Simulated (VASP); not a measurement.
Input of a VASP 6.6.1 run:

File INCAR:

```
SYSTEM = SrI2
  ALGO = Normal
  DIPOL = 0.5 0.5 0.500
  EDIFF = 1E-6
  ENCUT = 400
  GGA = PE
  GGA_COMPAT = .False.
  IDIPOL = 3
  ISIF = 2
  ISMEAR = 0
  IVDW = 12
  LASPH = .True.
  LCHARG = .False.
  LDIPOL = .True.
  LREAL = .False.
  LWAVE = .False.
  NBANDS = 19
  NELM = 120
  NELMDL = -8
  PREC = Accurate
  SIGMA = 0.1
```

The input KPOINTS:

```
k-points
0
Gamma
  6 6 1
  0 0 0
```

The input POSCAR:

```
SrI2
1.0
    4.2920172000      0.0000000000      0.0000000000
   -2.1460086000      3.7169959287      0.0000000000
    0.0000000000      0.0000000000     32.0000000000
Sr I
1 2
Direct
    0.0000000000      0.0000000000      0.5000000000
    0.3333333333      0.6666666667      0.5629599888
    0.3333333333      0.6666666667      0.4370400112
```

Potentials or basis: VASP PAW PBE potentials, release 64 (Sr_sv, I).

Run with:

```bash
$ cat potpaw_PBE.64/Sr_sv/POTCAR potpaw_PBE.64/I/POTCAR > POTCAR
$ mpirun -np 1 vasp_std > vasp.out
```

Problem. Predict the dispersion energy per atom.

Solution. -0.221 eV.

Problem. Predict the band gap on the k mesh.

Solution. 3.34 eV (least direct gap 3.72 eV).

Forces on the atoms (eV/Å):
```
Sr   0.000  0.000  0.000
I    0.000  0.000  0.384
I    0.000  0.000 -0.384
```

Caveat: spin-orbit coupling is left out, which moves the levels of the heavy elements.

Time and hardware: the PBE+D3(BJ) single point behind this (3 atoms in its input) took 1.8 min of wall time on one MPI rank of Intel Xeon 8481C. The host was shared with other jobs.
